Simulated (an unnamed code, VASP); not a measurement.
## Two plane-wave programs on ZnCO

The input INCAR:

```
SYSTEM = ZnCO
PREC = Accurate
ENCUT = 520
EDIFF = 1E-6
ISMEAR = 0
SIGMA = 0.05
LREAL = .FALSE.
LASPH = .TRUE.
NELM = 200
ALGO = Normal
ISIF = 2
LWAVE = .FALSE.
LCHARG = .FALSE.
ISPIN = 2
MAGMOM = 0 0 2
LORBIT = 11
LDIPOL = .TRUE.
IDIPOL = 3
DIPOL = 0.5 0.5 0.285
GGA = PE
IVDW = 12
NBANDS = 22
GGA_COMPAT = .FALSE.
NELMDL = -8
```

KPOINTS

```
Automatic mesh
0
G
  9 9 1
  0 0 0
```

File POSCAR:

```
ZnCO
1.0
    3.2718507662      0.0000000000      0.0000000000
   -1.6359253831      2.8335058809      0.0000000000
    0.0000000000      0.0000000000     17.0000000000
Zn O C
1 1 1
Direct
    0.3333333333      0.6666666667      0.2352941176
    0.6666666667      0.3333333333      0.2352941176
    0.5000000000      0.6666666667      0.3841176471
```

Input for the unnamed code:

```yaml
crystal:
  lattice:
    - [3.2718507662, 0.0, 0.0]
    - [-1.6359253831, 2.8335058809, 0.0]
    - [0.0, 0.0, 17.0]
  atoms:
    - { symbol: Zn, position: [0.3333333333, 0.6666666667, 0.2352941176] }
    - { symbol: O, position: [0.6666666667, 0.3333333333, 0.2352941176] }
    - { symbol: C, position: [0.5, 0.6666666667, 0.3841176471], spin: 2.0 }
basis:
  ecutwfc: 420
kpoints:
  mp_grid: { grid: [9, 9, 1] }
hamiltonian:
  xc: pbe
  pseudopotentials: { kind: paw, paw: { folder: soft_1 } }
  dispersion: d3bj
scf:
  occupations: { method: gaussian, width: 0.05 }
output:
  forces: true
  eigenvalues: true
  populations: true
magnetization:
  spin_polarized: true
efield:
  axis: 3
  dipole_correction: true
  ramp_width: 0.04
```

Alike in both runs: task single point; functional PBE; dispersion D3(BJ); k mesh 9 × 9 × 1; occupations gaussian, width 0.05 eV; collinear spin.

|  | VASP | unnamed code |
| --- | --- | --- |
| version | VASP 6.6.1 | unnamed code |
| potentials or method | VASP PAW PBE potentials, release 64 (Zn, O, C) | scalar-relativistic, plane waves, PAW |
| plane-wave cutoff (eV) | 520 | 420 |
| valence electrons in the cell | 22 | 22 |

The unnamed code gave:

* gap on the k mesh at the Fermi level (eV): none
* rms of the force components (eV/Å): 0.236
* net moment per atom (μB): 0.67
* size of the moment on the site where the two differ most (μB): 1.43

**Question.** What did VASP give for the same quantities?

**Answer.** gap on the k mesh at the Fermi level (eV): none; rms of the force components (eV/Å): 0.236; net moment per atom (μB): 0.67; size of the moment on the site where the two differ most (μB): 0.92.

Site moments also hang on the region over which each program counts them. Atom by atom the forces differ by 0.002 eV/Å (rms over components). A gap of «none» marks a metal or a gap that the smearing closes.

Run times:

|  | unnamed code | VASP |
| --- | --- | --- |
| wall time | 31 s | not given |
| run on | 1 thread | 1 core |
| processor | Arm Neoverse V2 | Intel Xeon 8259CL |
| launch command | `dft run input.yaml --threads 1 --pin off --max-ram 3072MiB --backend cpu --events-out ev --progress --plain --runs-dir out` | `mpirun -np 1 vasp_std > vasp.out` |

Each run was timed once on a host shared with other jobs, which can slow it. A time includes anything else that the run computed. The unnamed code was a development build.
